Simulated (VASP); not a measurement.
# Cu (I4/mmm) in VASP: a series of runs

Runs on Cu. Level: LDA. Tasks: single point.

Program: VASP 6.6.1. These are calculated values, not measurements. Logs are shortened: lines on timing, memory, paths and dates and some standing lists are left out, and cuts for length are marked.

### 1 The cell of the first run

It takes space group I4/mmm (No. 139, tetragonal). The conventional cell has a = 3.049 Å, b = 3.049 Å, c = 2.539 Å, α = 90.00°, β = 90.00°, γ = 90.00°. Cu (site symmetry 4/mmm) has 14 Cu at 2.50 to 3.05 Å within 3.3 Å.

### 2 Single point, LDA (11.80 Å³/atom)

The input, INCAR:

```
SYSTEM = Cu
ALGO     = Fast           ! electronic algorithm
EDIFF    = 1E-6           ! SCF threshold, eV
ENCUT    = 520            ! plane-wave cutoff, eV
GGA      = CA             ! functional
ISIF     = 2              ! what is computed and relaxed
ISMEAR   = 0              ! smearing method
LASPH    = .True.         ! aspherical terms in the spheres
LCHARG   = .False.        ! write CHGCAR
LREAL    = .False.        ! projectors in reciprocal space
LWAVE    = .False.        ! write WAVECAR
NBANDS   = 12             ! bands
NELM     = 60             ! most SCF steps
PREC     = Accurate       ! precision mode
SIGMA    = 0.15           ! smearing width, eV
```

The input, KPOINTS:

```
k-points
0
Gamma
  24 24 24
  0 0 0
```

The input, POSCAR:

```
Cu
1.0
   -1.5245540675      1.5245540675      1.2696486274
    1.5245540675     -1.5245540675      1.2696486274
    1.5245540675      1.5245540675     -1.2696486274
Cu
1
Direct
    0.0000000000      0.0000000000      0.0000000000
```

Potentials or basis: VASP PAW LDA potentials, release 64 (Cu).

On the command line:

```sh
$ cat potpaw_LDA.64/Cu/POTCAR > POTCAR
$ mpirun -np 1 vasp_std > vasp.out
```

OUTCAR:

```text
SYSTEM = Cu
   EDIFF = 1E-6
   ENCUT = 520
   GGA = CA
   ISIF = 2
   ISMEAR = 0
   LASPH = .True.
   LREAL = .False.
   NELM = 60
   PREC = Accurate

 ion  position               nearest neighbor table
   1  0.000  0.000  0.000-

  LATTYP: Found a body centered tetragonal cell.
 ALAT       =     3.0491081350
 C/A-ratio  =     0.8328000000

  Lattice vectors:

 A1 = (  -1.5245540675,   1.5245540675,   1.2696486274)
 A2 = (   1.5245540675,  -1.5245540675,   1.2696486274)
 A3 = (   1.5245540675,   1.5245540675,  -1.2696486274)

Analysis of symmetry for initial positions (statically):
=====================================================================
 Subroutine PRICEL returns:
 Original cell was already a primitive cell.

 Routine SETGRP: Setting up the symmetry group for a
 body centered tetragonal supercell.

 Subroutine GETGRP returns: Found 16 space group operations
 (whereof 16 operations were pure point group operations)
 out of a pool of 16 trial point group operations.

The static configuration has the point symmetry D_4h.

Analysis of symmetry for dynamics (positions and initial velocities):
=====================================================================
 Subroutine PRICEL returns:
 Original cell was already a primitive cell.

 Routine SETGRP: Setting up the symmetry group for a
 body centered tetragonal supercell.

 Subroutine GETGRP returns: Found 16 space group operations
 (whereof 16 operations were pure point group operations)
 out of a pool of 16 trial point group operations.

The dynamic configuration has the point symmetry D_4h.

 Subroutine INISYM returns: Found 16 space group operations
 (whereof 16 operations are pure point group operations),
 and found     1 'primitive' translations

----------------------------------------------------------------------------------------

                                     Primitive cell

  volume of cell :      11.8040

  direct lattice vectors                    reciprocal lattice vectors
    -1.524554067  1.524554067  1.269648627     0.000000000  0.327964754  0.393809743
     1.524554067 -1.524554067  1.269648627     0.327964754  0.000000000  0.393809743
     1.524554067  1.524554067 -1.269648627     0.327964754  0.327964754  0.000000000

  length of vectors
     2.502106682  2.502106682  2.502106682     0.512490970  0.512490970  0.463812203

  position of ions in fractional coordinates (direct lattice)
     0.000000000  0.000000000  0.000000000

  ion indices of the primitive-cell ions
   primitive index   ion index
                 1           1

----------------------------------------------------------------------------------------

 KPOINTS: k-points

Automatic generation of k-mesh.
 Grid dimensions read from file:
 generate k-points for:   24   24   24

 Generating k-lattice:

  Cartesian coordinates                     Fractional coordinates (reciprocal lattice)
     0.000000000  0.013665198  0.016408739     0.041666667  0.000000000  0.000000000
     0.013665198  0.000000000  0.016408739     0.000000000  0.041666667  0.000000000
     0.013665198  0.013665198  0.000000000     0.000000000  0.000000000  0.041666667

  Length of vectors
     0.021353790  0.021353790  0.019325508

  Shift w.r.t. Gamma in fractional coordinates (k-lattice)
     0.000000000  0.000000000  0.000000000

 Subroutine IBZKPT returns following result:
 ===========================================

 Found   1063 irreducible k-points:

 Following reciprocal coordinates:
            Coordinates               Weight
  0.000000  0.000000  0.000000      1.000000
  0.041667 -0.000000  0.000000      8.000000
  0.083333  0.000000 -0.000000      8.000000
  0.125000  0.000000  0.000000      8.000000
  0.166667  0.000000  0.000000      8.000000
  0.208333  0.000000 -0.000000      8.000000
[... 16 lines left out ...]
  0.416667  0.041667  0.000000     16.000000
  0.458333  0.041667  0.000000     16.000000
 [... further k-points ...]
   k-points           NKPTS =   1063   k-points in BZ     NKDIM =   1063   number of bands    NBANDS=     12
   number of dos      NEDOS =    301   number of ions     NIONS =      1
   total plane-waves  NPLWV =   8000
   dimension x,y,z NGX =    20 NGY =   20 NGZ =   20
   dimension x,y,z NGXF=    40 NGYF=   40 NGZF=   40
   ions per type =               1
   NGX,Y,Z   is equivalent  to a cutoff of  13.29, 13.29, 13.29 a.u.
   NGXF,Y,Z  is equivalent  to a cutoff of  26.58, 26.58, 26.58 a.u.
 SYSTEM =  Cu
   PREC   = accura    normal or accurate (medium, high low for compatibility)
   ISTART =      0    job   : 0-new  1-cont  2-samecut
   ICHARG =      2    charge: 1-file 2-atom 10-const
   ISPIN  =      1    spin polarized calculation?
   LNONCOLLINEAR =      F non collinear calculations
   LSORBIT =      F    spin-orbit coupling
   LASPH  =      T    aspherical Exc in radial PAW
   ENCUT  =  520.0 eV  38.22 Ry    6.18 a.u.   4.65  4.65  4.65*2*pi/ulx,y,z
   NELM   =     60;   NELMIN=  2; NELMDL= -5     # of ELM steps
   EDIFF  = 0.1E-05   stopping-criterion for ELM
   LREAL  =      F    real-space projection
   EDIFFG = 0.1E-04   stopping-criterion for IOM
   NSW    =      0    number of steps for IOM
   IBRION =     -1    ionic relax: 0-MD 1-quasi-New 2-CG
   NFREE  =      0    steps in history (QN), initial steepest desc. (CG)
   ISIF   =      2    stress and relaxation
   ISYM   =      2    0-nonsym 1-usesym 2-fastsym
   POTIM  = 0.5000    time-step for ionic-motion
   TEBEG  =    0.0;   TEEND  =   0.0 temperature during run
   PSTRESS=    0.0 pullay stress
   NELECT =      11.0000    total number of electrons
   NUPDOWN=      -1.0000    fix difference up-down
   EMIN   =  10.00;   EMAX   =-10.00  energy-range for DOS
   EFERMI =   0.00;   METHOD = LEGACY
   ISMEAR =     0;   SIGMA  =   0.15  broadening in eV -4-tet -1-fermi 0-gaus
   EFERMI_NEDOS =   21; number of points for ismear=-14 and -15
   IALGO  =     68    algorithm
   IMIX   =      4    mixing-type and parameters
     AMIX     =   0.40;   BMIX     =  1.00
     AMIX_MAG =   1.60;   BMIX_MAG =  1.00
  volume/ion in A,a.u.               =      11.80        79.66
  Fermi-wavevector in a.u.,A,eV,Ry     =   1.599052  3.021771 34.789664  2.556968
  Thomas-Fermi vector in A             =   2.696406
   LORBIT       =      0    0 simple, 1 ext, 2 COOP (PROOUT), +10 PAW based schemes
   GGA     = CA    functional components
   LHFCALC =     F    Hartree Fock is set to
   AEXX    =    0.0000 exact exchange contribution
   IVDW    =     0    specifies the selected vdW correction
   LEPSILON=     F    determine dielectric tensor
   LRPA    =     F    only Hartree local field effects (RPA)
 non-spin polarized calculation
 RMM-DIIS sequential band-by-band and
 Gauss-broadening in eV      SIGMA  =   0.15
  energy-cutoff  :      520.00
  volume of cell :       11.80
 maximum number of plane-waves:       333
   NGX =  9   NGY =  9   NGZ =  9

 number of electron      11.0000007 magnetization

 Free energy of the ion-electron system (eV)
  ---------------------------------------------------
  ext. energy  EPLUGINS =         0.00000000
  ---------------------------------------------------
  free energy    TOTEN  =        -4.63125412 eV

  energy without entropy =       -4.62699997  energy(sigma->0) =       -4.62912705

 E-fermi :   7.3597     XC(G=0): -13.0989

 val. band max:        7.3576477981   @ k =   0.2500   0.1250   0.1250
 cond. band min:       7.3602738533   @ k =   0.2083   0.1667   0.1250
 fundamental gap:      0.0026260552
 Fermi energy:         7.3597035072

 k-point     1 :       0.0000    0.0000    0.0000
  band No.  band energies     occupation
      1      -2.0022      2.00000
      2       3.7604      2.00000
      3       4.5514      2.00000
      4       4.5514      2.00000
      5       4.6349      2.00000
      6       5.4966      2.00000
      7      29.5487      0.00000
      8      29.5487      0.00000
      9      33.2412      0.00000
     10      34.3900      0.00000
     11      35.9616      0.00000
     12      36.4821      0.00000

 k-point     2 :       0.0417   -0.0000    0.0000
  band No.  band energies     occupation
      1      -1.9295      2.00000
      2       3.7724      2.00000
      3       4.5426      2.00000
      4       4.5480      2.00000
      5       4.6471      2.00000
      6       5.4847      2.00000
      7      29.2970      0.00000
      8      29.3509      0.00000
      9      33.5243      0.00000
     10      34.4952      0.00000
     11      34.7316      0.00000
     12      36.0505      0.00000

 k-point     3 :       0.0833    0.0000   -0.0000
  band No.  band energies     occupation
      1      -1.7127      2.00000
      2       3.8013      2.00000
      3       4.5078      2.00000
      4       4.5452      2.00000
      5       4.6919      2.00000
      6       5.4518      2.00000
      7      28.7179      0.00000
      8      28.8306      0.00000
      9      32.3782      0.00000
     10      33.7555      0.00000
     11      34.5946      0.00000
     12      35.5858      0.00000
[... 286 lines left out ...]
 k-point    23 :       0.4167    0.0417    0.0000
  band No.  band energies     occupation
      1       2.3371      2.00000
      2       3.2848      2.00000
      3       5.0899      2.00000
      4       5.5967      2.00000
      5       5.7640      2.00000
      6       6.8520      2.00000
      7      13.6226      0.00000
      8      23.2163      0.00000
      9      23.5340      0.00000
     10      28.0180      0.00000
     11      30.7070      0.00000
     12      38.0726      0.00000

 k-point    24 :       0.4583    0.0417    0.0000
  band No.  band energies     occupation
      1       2.3671      2.00000
      2       3.2576      2.00000
      3       5.0991      2.00000
      4       5.6673      2.00000
      5       5.8181      2.00000
      6       7.4847      0.23865
      7      12.6660      0.00000
      8      22.8669      0.00000
      9      23.4469      0.00000
     10      27.9823      0.00000
     11      30.7427      0.00000
     12      38.5388      0.00000

 [... further k-points ...]

------------------------ aborting loop because EDIFF is reached ----------------------------------------

  FORCE on cell =-STRESS in cart. coord.  units (eV):
  Direction    XX          YY          ZZ          XY          YZ          ZX
  --------------------------------------------------------------------------------------
  -------------------------------------------------------------------------------------
  Total       -0.8556123     -0.8556123     -0.4840676      0.0000000      0.0000000      0.0000000
  in kB     -116.1337376   -116.1337376    -65.7033307      0.0000000      0.0000000      0.0000000
  external PRESSURE =     -99.3236020 kB  Pullay stress =       0.0000000 kB

 VOLUME and BASIS-vectors are now :
 -----------------------------------------------------------------------------
  energy-cutoff  :      520.00
  volume of cell :       11.80
      direct lattice vectors                 reciprocal lattice vectors
    -1.524554067  1.524554067  1.269648627     0.000000000  0.327964754  0.393809743
     1.524554067 -1.524554067  1.269648627     0.327964754  0.000000000  0.393809743
     1.524554067  1.524554067 -1.269648627     0.327964754  0.327964754  0.000000000

 POSITION                                       TOTAL-FORCE (eV/Angst)
 -----------------------------------------------------------------------------------
      0.00000      0.00000      0.00000        -0.000000      0.000000     -0.000000
 -----------------------------------------------------------------------------------
    total drift:                                0.000000     -0.000000      0.000000

  FREE ENERGIE OF THE ION-ELECTRON SYSTEM (eV)
  ---------------------------------------------------
  free  energy   TOTEN  =        -4.6312541235 eV

  energy  without entropy=       -4.6269999736  energy(sigma->0) =       -4.62912705
```

Wall time 59 s (1 thread of Intel Xeon 6975P-C (Granite Rapids), shared host); peak memory 0.24 GiB.

What came out:

```yaml
Free_energy: -4.6313 eV
Pressure: -9.9 GPa
Band_gap_on_the_k_mesh: zero (an odd number of electrons rules out a gap without spin polarisation)
```

Stress tensor (GPa, compression positive):
```
-11.61   0.00   0.00
  0.00 -11.61   0.00
  0.00   0.00  -6.57
```

Caveat: the stress differs along the axes, from -12 to -7 GPa.

### 3 Single point, LDA (11.80 Å³/atom)

The input, INCAR:

```
PREC = Accurate
ENCUT = 520
EDIFF = 1E-7
ISMEAR = 0
SIGMA = 0.15
LREAL = F
LASPH = T
NELM = 60
ALGO = Fast
ISIF = 2
LWAVE = F
LCHARG = F
NBANDS = 12
```

The input, KPOINTS:

```
Automatic mesh
0
Gamma
  24 24 24
```

The input, POSCAR:

```
Cu
1.0
   -1.4941955024      1.4941955024      1.3217653414
    1.4941955024     -1.4941955024      1.3217653414
    1.4941955024      1.4941955024     -1.3217653414
Cu
1
Direct
    0.0000000000      0.0000000000      0.0000000000
```

Potentials or basis: VASP PAW LDA potentials, release 64 (Cu).

On the command line:

```sh
$ cat potpaw_LDA.64/Cu/POTCAR > POTCAR
$ mpirun -np 1 vasp_std > vasp.out
```

It took 63 s on 1 thread of Intel Xeon 6975P-C (Granite Rapids), shared host; peak memory 0.25 GiB.

Results (log left out):

```yaml
Free_energy: -4.6391 eV
Pressure: -10.4 GPa
Band_gap_on_the_k_mesh: zero (an odd number of electrons rules out a gap without spin polarisation)
```

Stress tensor (GPa, compression positive):
```
-10.68   0.00   0.00
  0.00 -10.68   0.00
  0.00   0.00  -9.80
```

Levels at points of the mesh, in eV from the Fermi level:
| k point | band 4 | band 5 | band 6 | band 7 | band 8 | band 9 |
| --- | --- | --- | --- | --- | --- | --- |
| (0.00, 0.00, 0.00) | -2.95 | -2.48 | -1.92 | 23.36 | 23.36 | 27.10 |
| (0.50, 0.00, 0.00) | -1.76 | -1.42 | -0.21 | 4.85 | 16.38 | 16.55 |
| (0.50, 0.50, 0.00) | -2.15 | -1.46 | -1.14 | 3.47 | 19.88 | 20.04 |
| (0.50, 0.50, 0.50) | -1.61 | -1.49 | 6.67 | 6.67 | 11.46 | 12.56 |

Caveat: the cell stands under tension.

### 4 Single point, LDA (11.80 Å³/atom)

The input, INCAR:

```
PREC     = Accurate       # precision mode
ENCUT    = 520            # plane-wave cutoff, eV
EDIFF    = 1E-7           # SCF threshold, eV
ISMEAR   = 0              # smearing method
SIGMA    = 0.15           # smearing width, eV
LREAL    = False          # projectors in reciprocal space
LASPH    = True           # aspherical terms in the spheres
NELM     = 80             # most SCF steps
ALGO     = Fast           # electronic algorithm
ISIF     = 2              # what is computed and relaxed
LWAVE    = False          # write WAVECAR
LCHARG   = False          # write CHGCAR
GGA      = CA             # functional
NBANDS   = 12             # bands
```

The input, KPOINTS:

```
regular mesh
0
Gamma
  24 24 24
```

The input, POSCAR:

```
Cu
1.0
   -1.4792955960      1.4792955960      1.3485258654
    1.4792955960     -1.4792955960      1.3485258654
    1.4792955960      1.4792955960     -1.3485258654
Cu
1
Direct
    0.0000000000      0.0000000000      0.0000000000
```

On the command line:

```sh
$ cat potpaw_LDA.64/Cu/POTCAR > POTCAR
$ mpirun -np 1 vasp_std > vasp.out
```

It took 65 s on 1 thread of Intel Xeon 6975P-C (Granite Rapids), shared host; peak memory 0.24 GiB.

The run converged. Its results:

| Quantity | Value |
| --- | --- |
| Free energy | -4.6398 eV |
| Pressure | -10.6 GPa |
| Band gap on the k mesh | zero (an odd number of electrons rules out a gap without spin polarisation) |

Stress tensor (GPa, compression positive):
```
-10.68   0.00   0.00
  0.00 -10.68   0.00
  0.00   0.00 -10.49
```

Levels at points of the mesh, in eV from the Fermi level:
```tsv
k point	band 4	band 5	band 6	band 7	band 8	band 9
(0.00, 0.00, 0.00)	-3.00	-2.37	-1.96	23.92	23.92	26.70
(0.50, 0.00, 0.00)	-1.83	-1.40	-0.30	4.71	16.60	16.77
(0.50, 0.50, 0.00)	-2.11	-1.44	-1.00	3.68	19.26	19.34
(0.50, 0.50, 0.50)	-1.59	-1.50	7.02	7.02	10.60	12.83
```

Caveat: the cell stands under tension.

(Continued in part 2 of 2.)
